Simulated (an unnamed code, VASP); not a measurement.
**One calculation of ScAl, two programs**

The input INCAR:

```
SYSTEM = ScAl
PREC = Accurate
ENCUT = 600
EDIFF = 1E-6
ISMEAR = 0
SIGMA = 0.1
LREAL = .FALSE.
LASPH = .TRUE.
NELM = 60
ALGO = Fast
ISIF = 3
LWAVE = .FALSE.
LCHARG = .FALSE.
GGA = PE
IBRION = 2
NSW = 100
EDIFFG = -0.01
```

File KPOINTS:

```
Automatic mesh
0
G
  18 18 18
  0 0 0
```

The input POSCAR:

```
ScAl
1.0
    0.0000000000      2.8269949858      2.8269949858
    2.8269949858      0.0000000000      2.8269949858
    2.8269949858      2.8269949858      0.0000000000
Sc Al
1 1
Direct
    0.5000000000      0.5000000000      0.5000000000
    0.0000000000      0.0000000000      0.0000000000
```

Input for the unnamed code:

```yaml
crystal:
  lattice:
    - [0.0, 2.8269949858, 2.8269949858]
    - [2.8269949858, 0.0, 2.8269949858]
    - [2.8269949858, 2.8269949858, 0.0]
  atoms:
    - { symbol: Sc, position: [0.5, 0.5, 0.5] }
    - { symbol: Al, position: [0.0, 0.0, 0.0] }
basis:
  ecutwfc: 420
kpoints:
  mp_grid: { grid: [18, 18, 18] }
hamiltonian:
  xc: pbe
scf:
  occupations: { method: gaussian, width: 0.1 }
output:
  forces: true
  stress: true
  eigenvalues: true
relax:
  adjacent_minimum: "off"
  f_tol: 0.01
  max_steps: 80
  cell: { stress_tol: 0.05 }
```

Change from the starting cell: species swapped into the NbC type (Fm-3m, No. 225).

Alike in both runs: task relaxation of cell and atoms; functional PBE; k mesh 18 × 18 × 18; occupations gaussian, width 0.1 eV; no spin polarisation.

```csv
,VASP,unnamed code
version,VASP 6.6.1,unnamed code
potentials or method,"VASP PAW PBE potentials, release 64 (Sc_sv, Al)","scalar-relativistic, plane waves, PAW"
plane-wave cutoff (eV),600,420
valence electrons in the cell,14,14
```

The unnamed code gave:

- gap on the k mesh at the Fermi level, each at its own relaxed structure (eV): none
- relaxed volume (Å³/atom): 22.66
- relaxed length of the cell vector where the two differ most in proportion (Å): 4.002

Question: Which values does VASP return?

Answer: gap on the k mesh at the Fermi level, each at its own relaxed structure (eV): none; relaxed volume (Å³/atom): 22.71; relaxed length of the cell vector where the two differ most in proportion (Å): 4.005.

A gap of «none» marks a metal or a gap that the smearing closes.

Wall times: PBE cell relaxation in the unnamed code, 33 s on one thread of Intel Xeon Platinum 8259CL (Skylake/Cascade Lake). The times give a sense of scale, and aren't a controlled comparison. The hosts were shared, and the unnamed code was a development build.
